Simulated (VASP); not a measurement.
Runs of VASP 6.6.1 on MgSe. The structure is that of space group F-43m (No. 216), or close to it. The cells are those of the table. 

```csv
cell,k mesh,smearing,gap on the mesh (eV),pressure (GPa)
"a = 4.234 Å, angles 60.0°, 2 atoms",6 × 6 × 6,gaussian 0.1 eV,(b),0.1
"a = 4.234 Å, angles 60.0°, 2 atoms",4 × 4 × 4,gaussian 0.15 eV,2.54,0.2
"a = 4.239 Å, angles 60.0°, 2 atoms",8 × 8 × 8,gaussian 0.02 eV,2.54,0.0
"a = 4.231 Å, angles 60.0°, 2 atoms",4 × 4 × 4,gaussian 0.15 eV,2.56,(a)
```

Alike in all rows: task single point; level PBE; potentials or basis VASP PAW PBE potentials, release 64 (Mg, Se); no spin polarisation; cutoff (eV) 600.

Estimate the missing entries.

(a) 0.3; (b) 2.55.

Caveats: some runs use coarse meshes.

A k mesh can miss the band edges, and the runs leave out spin-orbit coupling on Se.

Cost: 4 timed runs behind this (PBE single point; inputs of 2 atoms) needed 4.8 to 19 s of wall time each, on one MPI rank of various Intel Xeon processors. Launch command: `mpirun -np 1 vasp_std > vasp.out`. The hosts were shared, so the times are rough.
